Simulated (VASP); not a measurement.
A run of VASP 6.6.1 is set up as follows.

Contents of INCAR:

```
SYSTEM = Mg9Pt7O9
PREC     = Accurate       ! precision mode
ENCUT    = 520            ! plane-wave cutoff, eV
EDIFF    = 1E-6           ! SCF threshold, eV
ISMEAR   = 0              ! smearing method
SIGMA    = 0.1            ! smearing width, eV
LREAL    = .False.        ! projectors in reciprocal space
LASPH    = .True.         ! aspherical terms in the spheres
NELM     = 120            ! most SCF steps
ALGO     = Normal         ! electronic algorithm
ISIF     = 2              ! what is computed and relaxed
LWAVE    = .False.        ! write WAVECAR
LCHARG   = .True.         ! write CHGCAR
GGA      = PS             ! functional
LELF     = .True.         ! ELF
LVHAR    = .True.       
NBANDS   = 89             ! bands
GGA_COMPAT= .False.
```

File KPOINTS:

```
Automatic mesh
0
Gamma
  12 12 1
  0 0 0
```

Contents of POSCAR:

```
Mg9Pt7O9
1.0
    2.9783337624      0.0000000000      0.0000000000
    0.0000000000      2.9783337624      0.0000000000
    0.0000000000      0.0000000000     32.2480000000
Mg O Pt
9 9 7
Direct
    0.0000000000      0.0000000000      0.0000000000
    0.5000000000      0.5000000000      0.0653063756
    0.0000000000      0.0000000000      0.1306127512
    0.5000000000      0.5000000000      0.1959191268
    0.0000000000      0.0000000000      0.2612255024
    0.5000000000      0.5000000000      0.3265318779
    0.0000000000      0.0000000000      0.3918382535
    0.5000000000      0.5000000000      0.4571446291
    0.0000000000      0.0000000000      0.5224510047
    0.5000000000      0.5000000000      0.0000000000
    0.0000000000      0.0000000000      0.0653063756
    0.5000000000      0.5000000000      0.1306127512
    0.0000000000      0.0000000000      0.1959191268
    0.5000000000      0.5000000000      0.2612255024
    0.0000000000      0.0000000000      0.3265318779
    0.5000000000      0.5000000000      0.3918382535
    0.0000000000      0.0000000000      0.4571446291
    0.5000000000      0.5000000000      0.5224510047
    0.5000000000      0.5000000000      0.5937732573
    0.0000000000      0.0000000000      0.6495906723
    0.5000000000      0.5000000000      0.7054080873
    0.0000000000      0.0000000000      0.7612255024
    0.5000000000      0.5000000000      0.8170429174
    0.0000000000      0.0000000000      0.8728603324
    0.5000000000      0.5000000000      0.9286777475
```

Potentials or basis: VASP PAW PBE potentials, release 64 (Mg, O, Pt).

Run with:

```sh
$ cat potpaw_PBE.64/Mg/POTCAR potpaw_PBE.64/O/POTCAR potpaw_PBE.64/Pt/POTCAR > POTCAR
$ mpirun -np 1 vasp_std > vasp.out
```

Task: Estimate the largest force.

Result: 0.967 eV/Å.

Task: Estimate the pressure.

Result: -6.5 GPa.

Forces on the atoms (eV/Å):
```
Mg   0.000  0.000 -0.946
Mg   0.000  0.000  0.021
Mg   0.000  0.000  0.002
Mg   0.000  0.000  0.000
Mg   0.000  0.000  0.000
Mg   0.000  0.000  0.000
Mg   0.000  0.000 -0.002
Mg   0.000  0.000 -0.021
Mg   0.000  0.000  0.946
O    0.000  0.000  0.967
O    0.000  0.000  0.016
O    0.000  0.000 -0.010
O    0.000  0.000 -0.007
O    0.000  0.000  0.000
O    0.000  0.000  0.007
O    0.000  0.000  0.010
O    0.000  0.000 -0.016
O    0.000  0.000 -0.967
Pt   0.000  0.000  0.204
Pt   0.000  0.000  0.535
Pt   0.000  0.000 -0.056
Pt   0.000  0.000  0.000
Pt   0.000  0.000  0.056
Pt   0.000  0.000 -0.535
Pt   0.000  0.000 -0.204
```

Caveat: the PAW data sets were made with another functional, which shifts forces and pressure a little.

Cost: the PBEsol single point behind this (25 atoms in its input) took 78 min on one MPI rank of Intel Xeon 8259CL. The host was shared, so the time is rough.
